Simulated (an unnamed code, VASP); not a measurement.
Si4Ge in VASP and in the unnamed code

```
Si Ge
1.0
    -2.86068    2.86068    2.86068
     2.86068   -2.86068    2.86068
     2.86068    2.86068   -2.86068
Si Ge
4 1
Cartesian
  1.4303 1.4303 1.4303
  -1.4303 1.4303 1.4303
  1.4303 1.4303 -1.4303
  1.4303 -1.4303 1.4303
  0.0000 0.0000 0.0000
```

Change from the starting cell: species swapped into the Hg4Pt type (Im-3m, No. 229).

Alike in both runs: functional PBE; k mesh 4 × 4 × 4; occupations gaussian, width 0.2 eV; no spin polarisation.

The unnamed code relaxed the structure, and its values are those at the end. VASP's run is a single point on that final structure, the one shown.

|  | VASP | unnamed code |
| --- | --- | --- |
| version | VASP 6.6.1 | unnamed code |
| potentials or method | VASP PAW PBE potentials, release 64 (Si, Ge_d) | scalar-relativistic, plane waves, PAW |
| plane-wave cutoff (eV) | 500 | 420 |
| valence electrons in the cell | 30 | 30 |

```csv
,VASP,unnamed code,unnamed code less VASP
gap on the k mesh at the Fermi level (eV),none,none,-
pressure (GPa),0.6,0.6,+0.04
```

A gap of «none» marks a metal or a gap that the smearing closes. With one functional, cell and mesh, what is left measures potentials, basis and numerics.

The k mesh is coarse, so the values compare programs but aren't converged.

How long it took:

- unnamed code: 2.1 s of wall time on 1 thread of an AMD EPYC 9R45 (Zen 5), started by `dft run input.yaml --threads 1 --pin off --max-ram 2560MiB --backend cpu --events-out ev --progress --plain --runs-dir out`.

Each run was timed once on a shared host, so it is rough. The unnamed code's time covers its whole relaxation, of 5 steps. The unnamed code was a development build.
